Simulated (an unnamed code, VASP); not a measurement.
**SiC in VASP and in the unnamed code**

INCAR

```
SYSTEM = SiC
ALGO     = Normal         ! electronic algorithm
EDIFF    = 1E-6           ! SCF threshold, eV
ENCUT    = 600            ! plane-wave cutoff, eV
GGA      = PE             ! functional
GGA_COMPAT= .False.      
ISIF     = 2              ! what is computed and relaxed
ISMEAR   = 0              ! smearing method
LASPH    = .True.         ! aspherical terms in the spheres
LCHARG   = .False.        ! write CHGCAR
LREAL    = .False.        ! projectors in reciprocal space
LWAVE    = .False.        ! write WAVECAR
NBANDS   = 26             ! bands
NELM     = 120            ! most SCF steps
PREC     = Accurate       ! precision mode
SIGMA    = 0.05           ! smearing width, eV
```

The input KPOINTS:

```
k-points
0
Gamma
  12 12 4
  0 0 0
```

Contents of POSCAR:

```
SiC
1.0
    2.7846587266      0.0000000000      0.0000000000
   -1.3923293633      2.6795391090      0.0000000000
    0.0000000000      0.0000000000      9.8931611302
Si C
4 4
Direct
    0.6666666667      0.3333333333      0.9378436843
    0.3333333333      0.6666666667      0.4378436843
    0.0000000000      0.0000000000      0.6878989045
    0.0000000000      0.0000000000      0.1878989045
    0.6666666667      0.3333333333      0.7498087506
    0.3333333333      0.6666666667      0.2498087506
    0.0000000000      0.0000000000      0.5004476606
    0.0000000000      0.0000000000      0.0004476606
```

Input for the unnamed code:

```yaml
crystal:
  lattice:
    - [2.7846587266, 0.0, 0.0]
    - [-1.3923293633, 2.679539109, 0.0]
    - [0.0, 0.0, 9.8931611302]
  atoms:
    - { symbol: Si, position: [0.6666666667, 0.3333333333, 0.9378436843] }
    - { symbol: Si, position: [0.3333333333, 0.6666666667, 0.4378436843] }
    - { symbol: Si, position: [0.0, 0.0, 0.6878989045] }
    - { symbol: Si, position: [0.0, 0.0, 0.1878989045] }
    - { symbol: C, position: [0.6666666667, 0.3333333333, 0.7498087506] }
    - { symbol: C, position: [0.3333333333, 0.6666666667, 0.2498087506] }
    - { symbol: C, position: [0.0, 0.0, 0.5004476606] }
    - { symbol: C, position: [0.0, 0.0, 0.0004476606] }
basis:
  ecutwfc: 520.0
kpoints:
  mp_grid: { grid: [12, 12, 4] }
hamiltonian:
  xc: pbe
  pseudopotentials: { kind: paw, paw: { folder: soft_1 } }
scf:
  occupations: { method: gaussian, width: 0.05 }
output:
  forces: true
  stress: true
  eigenvalues: true
```

Change from the starting cell: normal strain along x -0.1000, normal strain along z -0.0233.

Alike in both runs: task single point; functional PBE; k mesh 12 × 12 × 4; occupations gaussian, width 0.05 eV; no spin polarisation.

```csv
,VASP,unnamed code
version,VASP 6.6.1,unnamed code
potentials or method,"VASP PAW PBE potentials, release 64 (Si, C)","scalar-relativistic, plane waves, PAW"
plane-wave cutoff (eV),600,520
valence electrons in the cell,32,32
```

```csv
,VASP,unnamed code,unnamed code less VASP
gap on the k mesh at the Fermi level (eV),1.47,1.48,+0.005
least direct gap on the mesh (eV),2.35,2.36,+0.012
pressure (GPa),37.2,37.6,+0.35
"traceless stress, the component that is largest in VASP (GPa)",40.73,40.60,-0.131
rms of the force components (eV/Å),0.854,0.856,+0.0018
```

Atom by atom the forces differ by 0.002 eV/Å (rms over components). Both programs put the cell under a high pressure, so it lies far from rest at this level.

Run times:

- unnamed code: 10 s of wall time on 2 threads of an Intel Xeon Platinum 8488C (Sapphire Rapids), started by `dft run input.yaml --threads 2 --pin off --max-ram 4096MiB --backend cpu --events-out ev --progress --plain --runs-dir out`.

Each run was timed once on a shared host, so it is rough. A run may also have computed things that aren't shown. The unnamed code was a development build. These times show the scale of the cost.
